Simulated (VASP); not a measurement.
# Mg (P6_3/mmc) in VASP: vibrations by perturbation theory with PBE

Aim: the vibrations by perturbation theory of Mg with PBE.

Program: VASP 6.6.1. These are calculated values, not measurements. Logs are shortened: lines on timing, memory, paths and dates and some standing lists are left out, and cuts for length are marked.

### Step 1. The cell of the first run

Symmetry: P6_3/mmc, No. 194, hexagonal system. The conventional cell has a = 3.209 Å, b = 3.209 Å, c = 5.153 Å, α = 90.00°, β = 90.00°, γ = 120.00°. Mg (site symmetry -6m2) has 12 Mg at 3.17 to 3.21 Å within 4.2 Å.

### Step 2. Vibrations by perturbation theory, PBE

INCAR

```
SYSTEM = Mg
ALGO     = Normal         ! electronic algorithm
EDIFF    = 1E-8           ! SCF threshold, eV
ENCUT    = 520            ! plane-wave cutoff, eV
GGA      = PE             ! functional
IBRION   = 8              ! ionic algorithm
ISIF     = 2              ! what is computed and relaxed
ISMEAR   = -1             ! smearing method
LASPH    = .True.         ! aspherical terms in the spheres
LCHARG   = .True.         ! write CHGCAR
LREAL    = .False.        ! projectors in reciprocal space
LWAVE    = .False.        ! write WAVECAR
NBANDS   = 9              ! bands
NELM     = 60             ! most SCF steps
NSW      = 1              ! ionic steps
PREC     = Accurate       ! precision mode
SIGMA    = 0.15           ! smearing width, eV
```

KPOINTS

```
k-points
0
Gamma
  12 12 8
  0 0 0
```

POSCAR

```
Mg
1.0
    3.2093521553      0.0000000000      0.0000000000
   -1.6046760777      2.7793804962      0.0000000000
    0.0000000000      0.0000000000      5.1529811448
Mg
2
Direct
    0.3333333333      0.6666666667      0.2500000000
    0.6666666667      0.3333333333      0.7500000000
```

Potentials or basis: VASP PAW PBE potentials, release 64 (Mg).

Launch:

```sh
> cat potpaw_PBE.64/Mg/POTCAR > POTCAR
> mpirun -np 1 vasp_std > vasp.out
```

OUTCAR:

```text
SYSTEM = Mg
   EDIFF = 1E-8
   ENCUT = 520
   GGA = PE
   IBRION = 8
   ISIF = 2
   ISMEAR = -1
   LASPH = .True.
   LREAL = .False.
   NELM = 60
   NSW = 1
   PREC = Accurate

 ion  position               nearest neighbor table
   1  0.333  0.667  0.250-   2 3.17   2 3.17   2 3.17   2 3.17   2 3.17   2 3.17
   2  0.667  0.333  0.750-   1 3.17   1 3.17   1 3.17   1 3.17   1 3.17   1 3.17

  LATTYP: Found a hexagonal cell.
 ALAT       =     3.2093521553
 C/A-ratio  =     1.6056141226

  Lattice vectors:

 A1 = (   3.2093521553,   0.0000000000,   0.0000000000)
 A2 = (  -1.6046760777,   2.7793804962,   0.0000000000)
 A3 = (   0.0000000000,   0.0000000000,   5.1529811448)

Analysis of symmetry for initial positions (statically):
=====================================================================
 Subroutine PRICEL returns:
 Original cell was already a primitive cell.

 Routine SETGRP: Setting up the symmetry group for a
 hexagonal supercell.

 Subroutine GETGRP returns: Found 24 space group operations
 (whereof 12 operations were pure point group operations)
 out of a pool of 24 trial point group operations.

The static configuration has the point symmetry D_3d.
 The point group associated with its full space group is D_6h.

Analysis of symmetry for dynamics (positions and initial velocities):
=====================================================================
 Subroutine PRICEL returns:
 Original cell was already a primitive cell.

 Routine SETGRP: Setting up the symmetry group for a
 hexagonal supercell.

 Subroutine GETGRP returns: Found 24 space group operations
 (whereof 12 operations were pure point group operations)
 out of a pool of 24 trial point group operations.

The dynamic configuration has the point symmetry D_3d.
 The point group associated with its full space group is D_6h.

 Subroutine INISYM returns: Found 24 space group operations
 (whereof 12 operations are pure point group operations),
 and found     1 'primitive' translations

----------------------------------------------------------------------------------------

                                     Primitive cell

  volume of cell :      45.9646

  direct lattice vectors                    reciprocal lattice vectors
     3.209352155  0.000000000  0.000000000     0.311589365  0.179896204  0.000000000
    -1.604676078  2.779380496  0.000000000     0.000000000  0.359792407  0.000000000
     0.000000000  0.000000000  5.152981145     0.000000000  0.000000000  0.194062422

  length of vectors
     3.209352155  3.209352155  5.152981145     0.359792407  0.359792407  0.194062422

  position of ions in fractional coordinates (direct lattice)
     0.333333333  0.666666667  0.250000000
     0.666666667  0.333333333  0.750000000

  ion indices of the primitive-cell ions
   primitive index   ion index
                 1           1
                 2           2

----------------------------------------------------------------------------------------

 KPOINTS: k-points

Automatic generation of k-mesh.
 Grid dimensions read from file:
 generate k-points for:   12   12    8

 Generating k-lattice:

  Cartesian coordinates                     Fractional coordinates (reciprocal lattice)
     0.025965780  0.014991350  0.000000000     0.083333333  0.000000000  0.000000000
     0.000000000  0.029982701  0.000000000     0.000000000  0.083333333  0.000000000
     0.000000000  0.000000000  0.024257803     0.000000000  0.000000000  0.125000000

[... 84 lines left out ...]
   IVDW    =     0    specifies the selected vdW correction
   LEPSILON=     F    determine dielectric tensor
   LRPA    =     F    only Hartree local field effects (RPA)
 non-spin polarized calculation
  energy-cutoff  :      520.00
  volume of cell :       45.96
 maximum number of plane-waves:      1272
 NGX is ok and might be reduce to    24

--------------------------------------- Ionic step        1  -------------------------------------------

 number of electron       4.0000000 magnetization

 Free energy of the ion-electron system (eV)
  ---------------------------------------------------
  ext. energy  EPLUGINS =         0.00000000
  ---------------------------------------------------
  free energy    TOTEN  =        -3.04224736 eV

  energy without entropy =       -2.98010153  energy(sigma->0) =       -3.01117445

 E-fermi :   2.6086     XC(G=0):  -8.4875

 val. band max:        2.5975901887   @ k =   0.3333   0.3333   0.3750
 cond. band min:       2.6150653103   @ k =   0.2500   0.0833   0.0000
 fundamental gap:      0.0174751216
 Fermi energy:         2.6086486803

 k-point     1 :       0.0000    0.0000    0.0000
  band No.  band energies     occupation
      1      -4.2992      2.00000
      2       1.0036      1.99995
      3       1.4891      1.99885
      4      13.4435      0.00000
      5      13.4435      0.00000
      6      13.5280      0.00000
      7      13.5280      0.00000
      8      14.5016      0.00000
      9      15.9212      0.00000
[... 265 lines left out ...]
 k-point    24 :       0.3333   -0.0000    0.1250
  band No.  band energies     occupation
      1      -2.0658      2.00000
      2       1.9700      1.97208
      3       3.9769      0.00022
      4       5.0211      0.00000
      5       8.0147      0.00000
      6       9.9182      0.00000
      7      10.0863      0.00000
      8      11.9104      0.00000
      9      13.4870      0.00000

 [... further k-points ...]
[... 5 lines left out ...]
  --------------------------------------------------------------------------------------
  -------------------------------------------------------------------------------------
  Total       -0.0312895     -0.0312895     -0.0321688      0.0000000      0.0000000      0.0000000
  in kB       -1.0906489     -1.0906489     -1.1212986      0.0000000      0.0000000      0.0000000
  external PRESSURE =      -1.1008655 kB  Pullay stress =       0.0000000 kB

 VOLUME and BASIS-vectors are now :
 -----------------------------------------------------------------------------
  energy-cutoff  :      520.00
  volume of cell :       45.96
      direct lattice vectors                 reciprocal lattice vectors
     3.209352155  0.000000000  0.000000000     0.311589365  0.179896204  0.000000000
    -1.604676078  2.779380496  0.000000000     0.000000000  0.359792407  0.000000000
     0.000000000  0.000000000  5.152981145     0.000000000  0.000000000  0.194062422

 POSITION                                       TOTAL-FORCE (eV/Angst)
 -----------------------------------------------------------------------------------
     -0.00000      1.85292      1.28825         0.000000      0.000000      0.000000
      1.60468      0.92646      3.86474        -0.000000      0.000000      0.000000
 -----------------------------------------------------------------------------------
    total drift:                                0.000000     -0.000000      0.000000

  FREE ENERGIE OF THE ION-ELECTRON SYSTEM (eV)
  ---------------------------------------------------
  free  energy   TOTEN  =        -3.0422473585 eV

  energy  without entropy=       -2.9801015326  energy(sigma->0) =       -3.01117445

[... ionic steps 2 to 3 ...]

--------------------------------------- Ionic step        4  -------------------------------------------

------------------------ aborting loop because EDIFF is reached ----------------------------------------

[... ionic steps 5 to 5 ...]

--------------------------------------- Ionic step        6  -------------------------------------------

 Free energy of the ion-electron system (eV)
  ---------------------------------------------------
  ---------------------------------------------------
  free energy    TOTEN  =        -0.00386967 eV

  energy without entropy =       -0.00386967

------------------------ aborting loop because EDIFF is reached ----------------------------------------

 INTERNAL STRAIN TENSOR  FOR ION    1  DIRECTION 3   (eV/Angst):
 -----------------------------------------------------------------------------
     0.00249  0.00000 -0.00000
     0.00000  0.00249 -0.00000
     0.00000  0.00000 -0.00625

 INTERNAL STRAIN TENSOR FOR ION    2 for displacements in x,y,z  (eV/Angst):
          X           Y           Z          XY          YZ          ZX
  --------------------------------------------------------------------------------
  x    -0.00000     0.00000     0.00000     0.86079     0.00000     0.00000
  y     0.86079    -0.86079    -0.00000     0.00000     0.00000     0.00000
  z     0.00000    -0.00000    -0.00000    -0.00000    -0.00000     0.00000

 SECOND DERIVATIVES (NOT SYMMETRIZED)
 ------------------------------------
               1X          1Y          1Z          2X          2Y          2Z
  1X    -0.724933    0.000000    0.000000    0.724933   -0.000000    0.000000
  1Y     0.000000   -0.724933    0.000000   -0.000000    0.724933    0.000000
  1Z     0.000000    0.000000   -2.823300    0.000000    0.000000    2.823300
  2X     0.724933   -0.000000    0.000000   -0.724933    0.000000    0.000000
  2Y    -0.000000    0.724933    0.000000    0.000000   -0.724933    0.000000
  2Z     0.000000    0.000000    2.823300    0.000000    0.000000   -2.823300

 Eigenvectors and eigenvalues of the dynamical matrix
 ----------------------------------------------------

   1 f  =    7.535228 THz    47.345233 2PiTHz  251.348148 cm-1    31.163185 meV
             X         Y         Z           dx          dy          dz
     -0.000000  1.852920  1.288245     0.000000    0.000000   -0.707107
      1.604676  0.926460  3.864736     0.000000    0.000000    0.707107
[... 16 lines left out ...]
   5 f  =    0.000000 THz     0.000000 2PiTHz    0.000000 cm-1     0.000000 meV
             X         Y         Z           dx          dy          dz
     -0.000000  1.852920  1.288245     0.000000    0.000000    0.707107
      1.604676  0.926460  3.864736     0.000000    0.000000    0.707107

   6 f/i=    0.000000 THz     0.000000 2PiTHz    0.000002 cm-1     0.000000 meV
             X         Y         Z           dx          dy          dz
     -0.000000  1.852920  1.288245    -0.123141    0.696302    0.000000
      1.604676  0.926460  3.864736    -0.123141    0.696302    0.000000

--------------------------------------------------------------------------------------------------------

 ELASTIC MODULI CONTR FROM IONIC RELAXATION (kBar)
 Direction    XX          YY          ZZ          XY          YZ          ZX
 --------------------------------------------------------------------------------
 XX         -35.6277     35.6277      0.0000      0.0000      0.0000     -0.0000
 YY          35.6277    -35.6277     -0.0000      0.0000     -0.0000      0.0000
 ZZ           0.0000     -0.0000     -0.0000     -0.0000     -0.0000      0.0000
 XY           0.0000      0.0000     -0.0000    -35.6277     -0.0000      0.0000
 YZ           0.0000     -0.0000     -0.0000     -0.0000     -0.0000      0.0000
 ZX          -0.0000      0.0000      0.0000      0.0000      0.0000     -0.0000
 --------------------------------------------------------------------------------
```

Run time: 2.9 min. Hardware: 1 thread of Intel Xeon (Emerald Rapids), shared host; peak memory 0.43 GiB.

Results:

```
Highest phonon frequency at Γ : 251 cm⁻¹
```

Phonon frequencies in cm⁻¹ (negative: imaginary):
| q point | frequencies |
| --- | --- |
| (0.000, 0.000, 0.000) | 0 0 0 127 127 251 |
